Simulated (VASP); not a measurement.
Set up this calculation in VASP 6.6.1, as the native input.

```yaml
Task: single point
Functional: PBE
Potentials_or_basis: VASP PAW PBE potentials, release 64 (Ti_sv, Te, P)
Cutoff: 500 eV
k_mesh: 4 × 4 × 2
Occupations: gaussian, width 0.2 eV
Spin: no spin polarisation
Dipole_correction: no
Further_INCAR_settings: ALGO = Normal; EDIFF = 1e-06; NBANDS = 28
```

The structure of Ti2TeP2 lies in POSCAR:

```
Ti2TeP2
1.0
    4.1804864868     -0.0000000027      0.0000000000
   -2.0902432410      3.6204074991      0.0000000000
    0.0000000000      0.0000000000      6.9195727013
Ti Te P
2 1 2
Direct
    0.3333333333      0.6666666667      0.7009353828
    0.6666666667      0.3333333333      0.2990646172
    0.0000000000      0.0000000000      0.0000000000
    0.3333333333      0.6666666667      0.3455562699
    0.6666666667      0.3333333333      0.6544437301
```

The cell was generated, and may not be a known phase.

One way to write it, as run:

INCAR

```
SYSTEM = Ti2TeP2
PREC     = Accurate       ! precision mode
ENCUT    = 500            ! plane-wave cutoff, eV
EDIFF    = 1E-6           ! SCF threshold, eV
ISMEAR   = 0              ! smearing method
SIGMA    = 0.2            ! smearing width, eV
LREAL    = .False.        ! projectors in reciprocal space
LASPH    = .True.         ! aspherical terms in the spheres
NELM     = 120            ! most SCF steps
ALGO     = Normal         ! electronic algorithm
ISIF     = 2              ! what is computed and relaxed
LWAVE    = .False.        ! write WAVECAR
LCHARG   = .True.         ! write CHGCAR
GGA      = PE             ! functional
LELF     = .True.         ! ELF
LVHAR    = .True.       
NBANDS   = 28             ! bands
GGA_COMPAT= .False.
```

KPOINTS

```
Automatic mesh
0
Gamma
  4 4 2
  0 0 0
```

Potentials or basis: VASP PAW PBE potentials, release 64 (Ti_sv, Te, P).

Command:

```sh
$ cat potpaw_PBE.64/Ti_sv/POTCAR potpaw_PBE.64/Te/POTCAR potpaw_PBE.64/P/POTCAR > POTCAR
$ mpirun -np 1 vasp_std > vasp.out
```

Results of the run:

```yaml
Pressure: -0.1 GPa
Largest_force: 0.058 eV/Å
Band_gap_on_the_k_mesh: zero (bands 20 and 21 overlap by 0.19 eV)
```

Caveat: the k points lie up to 0.45 Å⁻¹ apart; spin-orbit coupling is left out, which moves the levels of the heavy elements.

Wall time 35 s on 1 thread of Intel Xeon 8481C (shared host), peak memory 0.21 GiB.
